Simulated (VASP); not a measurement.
# GaP (P1) in VASP: single point with PBE

Aim: the single point of GaP with PBE.

Everything below comes from runs of VASP 6.6.1. Logs are shortened: lines on timing, memory, paths and dates and some standing lists are left out, and cuts for length are marked.

### 1 The cell of the first run

The typed cell holds 16 atoms: a = 7.193 Å, b = 7.193 Å, c = 6.031 Å, α = 90.00°, β = 90.00°, γ = 120.00°.

### 2 Single point, PBE

The input, INCAR:

```
SYSTEM = GaP
PREC     = Accurate       ! precision mode
ENCUT    = 520            ! plane-wave cutoff, eV
EDIFF    = 1E-6           ! SCF threshold, eV
ISMEAR   = -1             ! smearing method
SIGMA    = 0.19           ! smearing width, eV
LREAL    = Auto         
LASPH    = .True.         ! aspherical terms in the spheres
NELM     = 60             ! most SCF steps
ALGO     = Normal         ! electronic algorithm
ISIF     = 2              ! what is computed and relaxed
LWAVE    = .False.        ! write WAVECAR
LCHARG   = .True.         ! write CHGCAR
GGA      = PE             ! functional
LELF     = .True.         ! ELF
LVHAR    = .True.       
NBANDS   = 86             ! bands
```

The input, KPOINTS:

```
Automatic mesh
0
Gamma
  3 3 3
  0 0 0
```

The input, POSCAR:

```
GaP
1.0
    7.1930009165      0.0000000001      0.0000000000
   -3.5965004583      6.2293215231      0.0000000000
    0.0000000000      0.0000000000      6.0305309376
Ga P
8 8
Direct
    0.0165356240      0.0122234821      0.0404170052
    0.0100649098      0.0045749766      0.4979997667
    0.0189986204      0.5111421827     -0.0107687036
   -0.0097477535      0.5046520698      0.5200857159
    0.4935978552      0.0049639435      0.0184968788
    0.4908025506     -0.0046380653      0.4906158397
    0.5003848153      0.5017601015     -0.0167708285
    0.4904994869      0.4975456779      0.4886908019
    0.1603626861      0.3303794791      0.2269902956
    0.3491283335      0.1588545392      0.7148509882
    0.1455743583      0.8187971966      0.2255555960
    0.3371568359      0.6952134328      0.7853650116
    0.6639877692      0.3229043472      0.2159294121
    0.8312545126      0.1583523978      0.7526486551
    0.6713189115      0.8266795960      0.2127232267
    0.8161492341      0.6162810806      0.8011828560
```

Potentials or basis: VASP PAW PBE potentials, release 64 (Ga_d, P).

The run is started by

```console
> cat potpaw_PBE.64/Ga_d/POTCAR potpaw_PBE.64/P/POTCAR > POTCAR
> mpirun -np 1 vasp_std > vasp.out
```

OUTCAR:

```text
SYSTEM = GaP
   PREC = Accurate
   ENCUT = 520
   EDIFF = 1E-6
   ISMEAR = -1
   LREAL = Auto
   LASPH = .True.
   NELM = 60
   ISIF = 2
   GGA = PE

 ion  position               nearest neighbor table
   1  0.017  0.012  0.040-   9 2.28  11 2.31  15 2.39  14 2.70   2 2.76  16 2.86  10 2.86
   2  0.010  0.005  0.498-  10 2.49  14 2.58  11 2.60   9 2.61  15 2.72   1 2.76
   3  0.019  0.511  0.989-  16 2.26  12 2.34  11 2.40   9 2.47  13 2.60  14 2.62   4 2.84
   4  0.990  0.505  0.520-  16 2.47  14 2.58  11 2.64  12 2.69  13 2.74   9 2.78   3 2.84
   5  0.494  0.005  0.018-  13 2.31  12 2.39  11 2.50  15 2.51  10 2.61  14 2.65   6 2.85
   6  0.491  0.995  0.491-  10 2.33  12 2.58  13 2.63  14 2.65  11 2.68  15 2.75   5 2.85
   7  0.500  0.502  0.983-  16 2.27  15 2.45  12 2.52  13 2.55   9 2.58  10 2.68
   8  0.490  0.498  0.489-  10 2.52   9 2.59  15 2.64  13 2.72  16 2.79  12 2.83
   9  0.160  0.330  0.227-   1 2.28   3 2.47   7 2.58   8 2.59   2 2.61   4 2.78
  10  0.349  0.159  0.715-   6 2.33   2 2.49   8 2.52   5 2.61   7 2.68   1 2.86
  11  0.146  0.819  0.226-   1 2.31   3 2.40   5 2.50   2 2.60   4 2.64   6 2.68
  12  0.337  0.695  0.785-   3 2.34   5 2.39   7 2.52   6 2.58   4 2.69   8 2.83
  13  0.664  0.323  0.216-   5 2.31   7 2.55   3 2.60   6 2.63   8 2.72   4 2.74
  14  0.831  0.158  0.753-   4 2.58   2 2.58   3 2.62   6 2.65   5 2.65   1 2.70
  15  0.671  0.827  0.213-   1 2.39   7 2.45   5 2.51   8 2.64   2 2.72   6 2.75
  16  0.816  0.616  0.801-   3 2.26   7 2.27   4 2.47   8 2.79   1 2.86

  LATTYP: Found a hexagonal cell.
 ALAT       =     7.1930009165
 C/A-ratio  =     0.8383887348

  Lattice vectors:

 A1 = (   7.1930009165,   0.0000000001,   0.0000000000)
 A2 = (  -3.5965004583,   6.2293215231,   0.0000000000)
 A3 = (   0.0000000000,   0.0000000000,   6.0305309376)

Analysis of symmetry for initial positions (statically):
=====================================================================
 Subroutine PRICEL returns:
 Original cell was already a primitive cell.

 Routine SETGRP: Setting up the symmetry group for a
 hexagonal supercell.

 Subroutine GETGRP returns: Found  1 space group operations
 (whereof  1 operations were pure point group operations)
 out of a pool of 24 trial point group operations.

The static configuration has the point symmetry C_1 .

Analysis of symmetry for dynamics (positions and initial velocities):
=====================================================================
 Subroutine PRICEL returns:
 Original cell was already a primitive cell.

 Routine SETGRP: Setting up the symmetry group for a
 hexagonal supercell.

 Subroutine GETGRP returns: Found  1 space group operations
 (whereof  1 operations were pure point group operations)
 out of a pool of 24 trial point group operations.

The dynamic configuration has the point symmetry C_1 .

 Subroutine INISYM returns: Found  1 space group operations
 (whereof  1 operations are pure point group operations),
 and found     1 'primitive' translations

----------------------------------------------------------------------------------------

                                     Primitive cell

  volume of cell :     270.2131

  direct lattice vectors                    reciprocal lattice vectors
     7.193000916  0.000000000  0.000000000     0.139024033  0.080265563  0.000000000
    -3.596500458  6.229321523  0.000000000    -0.000000000  0.160531126  0.000000000
     0.000000000  0.000000000  6.030530938     0.000000000  0.000000000  0.165822879

  length of vectors
     7.193000916  7.193000916  6.030530938     0.160531126  0.160531126  0.165822879

  position of ions in fractional coordinates (direct lattice)
     0.016535624  0.012223482  0.040417005
     0.010064910  0.004574977  0.497999767
     0.018998620  0.511142183  0.989231296
     0.990252246  0.504652070  0.520085716
     0.493597855  0.004963944  0.018496879
     0.490802551  0.995361935  0.490615840
[... 8 lines left out ...]
     0.671318912  0.826679596  0.212723227
     0.816149234  0.616281081  0.801182856

  ion indices of the primitive-cell ions
   primitive index   ion index
                 1           1
                 2           2
                 3           3
                 4           4
                 5           5
                 6           6
[... 8 lines left out ...]
                15          15
                16          16

----------------------------------------------------------------------------------------

 KPOINTS: Automatic mesh

Automatic generation of k-mesh.
 Grid dimensions read from file:
 generate k-points for:    3    3    3

 Generating k-lattice:

  Cartesian coordinates                     Fractional coordinates (reciprocal lattice)
     0.046341344  0.026755188  0.000000000     0.333333333  0.000000000  0.000000000
    -0.000000000  0.053510375  0.000000000     0.000000000  0.333333333  0.000000000
     0.000000000  0.000000000  0.055274293     0.000000000  0.000000000  0.333333333

  Length of vectors
     0.053510375  0.053510375  0.055274293

  Shift w.r.t. Gamma in fractional coordinates (k-lattice)
     0.000000000  0.000000000  0.000000000

 Subroutine IBZKPT returns following result:
 ===========================================

 Found     14 irreducible k-points:

 Following reciprocal coordinates:
            Coordinates               Weight
  0.000000  0.000000  0.000000      1.000000
  0.333333 -0.000000  0.000000      2.000000
  0.000000  0.333333  0.000000      2.000000
 -0.333333  0.333333  0.000000      2.000000
  0.333333  0.333333  0.000000      2.000000
  0.000000  0.000000  0.333333      2.000000
  0.333333 -0.000000  0.333333      2.000000
  0.000000  0.333333  0.333333      2.000000
 -0.333333  0.333333  0.333333      2.000000
 -0.333333  0.000000  0.333333      2.000000
  0.000000 -0.333333  0.333333      2.000000
  0.333333 -0.333333  0.333333      2.000000
  0.333333  0.333333  0.333333      2.000000
 -0.333333 -0.333333  0.333333      2.000000
   k-points           NKPTS =     14   k-points in BZ     NKDIM =     14   number of bands    NBANDS=     86
   number of dos      NEDOS =    301   number of ions     NIONS =     16
   total plane-waves  NPLWV = 139968
   dimension x,y,z NGX =    54 NGY =   54 NGZ =   48
   dimension x,y,z NGXF=   108 NGYF=  108 NGZF=   96
   ions per type =               8   8
   NGX,Y,Z   is equivalent  to a cutoff of  12.48, 12.48, 13.23 a.u.
   NGXF,Y,Z  is equivalent  to a cutoff of  24.96, 24.96, 26.46 a.u.
 SYSTEM =  GaP
   PREC   = accura    normal or accurate (medium, high low for compatibility)
   ISTART =      0    job   : 0-new  1-cont  2-samecut
   ICHARG =      2    charge: 1-file 2-atom 10-const
   ISPIN  =      1    spin polarized calculation?
   LNONCOLLINEAR =      F non collinear calculations
   LSORBIT =      F    spin-orbit coupling
   LASPH  =      T    aspherical Exc in radial PAW
   ENCUT  =  520.0 eV  38.22 Ry    6.18 a.u.  13.37 13.37 11.21*2*pi/ulx,y,z
   NELM   =     60;   NELMIN=  2; NELMDL= -5     # of ELM steps
   EDIFF  = 0.1E-05   stopping-criterion for ELM
   LREAL  =      T    real-space projection
   EDIFFG = 0.1E-04   stopping-criterion for IOM
   NSW    =      0    number of steps for IOM
   IBRION =     -1    ionic relax: 0-MD 1-quasi-New 2-CG
   NFREE  =      0    steps in history (QN), initial steepest desc. (CG)
   ISIF   =      2    stress and relaxation
   ISYM   =      2    0-nonsym 1-usesym 2-fastsym
   POTIM  = 0.5000    time-step for ionic-motion
   TEBEG  =    0.0;   TEEND  =   0.0 temperature during run
   PSTRESS=    0.0 pullay stress
   NELECT =     144.0000    total number of electrons
   NUPDOWN=      -1.0000    fix difference up-down
   EMIN   =  10.00;   EMAX   =-10.00  energy-range for DOS
   EFERMI =   0.00;   METHOD = LEGACY
   ISMEAR =    -1;   SIGMA  =   0.19  broadening in eV -4-tet -1-fermi 0-gaus
   EFERMI_NEDOS =   21; number of points for ismear=-14 and -15
   IALGO  =     38    algorithm
   IMIX   =      4    mixing-type and parameters
     AMIX     =   0.40;   BMIX     =  1.00
     AMIX_MAG =   1.60;   BMIX_MAG =  1.00
  volume/ion in A,a.u.               =      16.89       113.97
  Fermi-wavevector in a.u.,A,eV,Ry     =   1.327273  2.508182 23.968745  1.761653
  Thomas-Fermi vector in A             =   2.456597
   LORBIT       =      0    0 simple, 1 ext, 2 COOP (PROOUT), +10 PAW based schemes
   GGA     = PE    functional components
   LHFCALC =     F    Hartree Fock is set to
   AEXX    =    0.0000 exact exchange contribution
   IVDW    =     0    specifies the selected vdW correction
   LEPSILON=     F    determine dielectric tensor
   LRPA    =     F    only Hartree local field effects (RPA)
 non-spin polarized calculation
  energy-cutoff  :      520.00
  volume of cell :      270.21
 maximum number of plane-waves:      7313
 NGX is ok and might be reduce to    54
   NGX = 27   NGY = 27   NGZ = 23

 number of electron     144.0000013 magnetization

 Free energy of the ion-electron system (eV)
  ---------------------------------------------------
  ext. energy  EPLUGINS =         0.00000000
  ---------------------------------------------------
  free energy    TOTEN  =       -64.24755965 eV

  energy without entropy =      -63.52704994  energy(sigma->0) =      -63.88730479

 E-fermi :   6.7119     XC(G=0): -10.9942

 val. band max:        6.6956451698   @ k =   0.0000   0.0000   0.0000
 cond. band min:       6.7298498266   @ k =   0.0000   0.0000   0.0000
 fundamental gap:      0.0342046568
 Fermi energy:         6.7119178291

 k-point     1 :       0.0000    0.0000    0.0000
  band No.  band energies     occupation
      1      -8.4499      2.00000
      2      -8.4127      2.00000
      3      -8.3706      2.00000
      4      -8.2672      2.00000
      5      -8.2527      2.00000
      6      -8.2382      2.00000
[... 76 lines left out ...]
     83       9.6772      0.00000
     84       9.9491      0.00000

 k-point     2 :       0.3333   -0.0000    0.0000
  band No.  band energies     occupation
      1      -8.4173      2.00000
      2      -8.3812      2.00000
      3      -8.3397      2.00000
      4      -8.2897      2.00000
      5      -8.2612      2.00000
      6      -8.2488      2.00000
[... 1033 lines left out ...]
     83      10.6926      0.00000
     84      11.0007      0.00000

 k-point    14 :      -0.3333   -0.3333    0.3333
  band No.  band energies     occupation
      1      -8.3741      2.00000
      2      -8.3414      2.00000
      3      -8.3159      2.00000
      4      -8.2820      2.00000
      5      -8.2710      2.00000
      6      -8.2415      2.00000
[... 76 lines left out ...]
     83      10.6593      0.00000
     84      11.0135      0.00000
 [bands above 84 left out]

------------------------ aborting loop because EDIFF is reached ----------------------------------------

  FORCE on cell =-STRESS in cart. coord.  units (eV):
  Direction    XX          YY          ZZ          XY          YZ          ZX
  --------------------------------------------------------------------------------------
  -------------------------------------------------------------------------------------
  Total       11.3722647     10.1746421     14.5925395     -0.2971664      1.3977823     -0.6664883
  in kB       67.4296849     60.3286086     86.5236930     -1.7619920      8.2878851     -3.9518158
  external PRESSURE =      71.4273288 kB  Pullay stress =       0.0000000 kB

 VOLUME and BASIS-vectors are now :
 -----------------------------------------------------------------------------
  energy-cutoff  :      520.00
  volume of cell :      270.21
      direct lattice vectors                 reciprocal lattice vectors
     7.193000916  0.000000000  0.000000000     0.139024033  0.080265563  0.000000000
    -3.596500458  6.229321523  0.000000000    -0.000000000  0.160531126  0.000000000
     0.000000000  0.000000000  6.030530938     0.000000000  0.000000000  0.165822879

 POSITION                                       TOTAL-FORCE (eV/Angst)
 -----------------------------------------------------------------------------------
      0.07498      0.07614      0.24374        -0.412933     -0.367327     -1.933175
      0.05594      0.02850      3.00320        -0.387100     -0.099071      0.836037
     -1.70167      3.18407      5.96559         0.427013     -1.290498      1.233583
      5.30790      3.14364      3.13639         0.040566     -0.336981     -0.542970
      3.53260      0.03092      0.11155         0.195742      0.032384     -0.431500
     -0.04948      6.20043      2.95867         0.809521     -0.166309     -0.316096
[... 8 lines left out ...]
      1.85564      5.14965      1.28283        -0.456764     -0.173976      1.374547
      3.65411      3.83901      4.83156        -0.537526      1.594734     -2.179952
 -----------------------------------------------------------------------------------
    total drift:                               -0.000882     -0.001414     -0.003020

  FREE ENERGIE OF THE ION-ELECTRON SYSTEM (eV)
  ---------------------------------------------------
  free  energy   TOTEN  =       -64.2475596483 eV

  energy  without entropy=      -63.5270499369  energy(sigma->0) =      -63.88730479
```

Run time: 10 min. Hardware: 1 thread of Intel Xeon Platinum 8488C (Sapphire Rapids), shared host; peak memory 0.46 GiB.

What came out:

```yaml
Free_energy: -64.2476 eV
Pressure: 7.1 GPa
Largest_force: 2.754 eV/Å
Band_gap_on_the_k_mesh: zero (band 72 reaches 7.09 eV, above the bottom of band 73 at 6.39 eV)
```

Forces in eV/Å, atoms in the order of the input:
```
Ga  -0.413 -0.367 -1.933
Ga  -0.387 -0.099  0.836
Ga   0.427 -1.290  1.234
Ga   0.041 -0.337 -0.543
Ga   0.196  0.032 -0.431
Ga   0.810 -0.166 -0.316
Ga  -0.966 -0.645  0.620
Ga   0.169  0.111 -0.239
P    0.245  1.172  0.705
P   -1.128  0.356  0.567
P    0.736  0.049  1.493
P    0.818 -0.434 -1.709
P   -0.032  0.504  1.077
P    0.478 -0.305 -0.554
P   -0.457 -0.174  1.375
P   -0.538  1.595 -2.180
```

Caveat: forces of over 1 eV/Å act on the atoms, so gaps and moduli don't describe the material at rest.
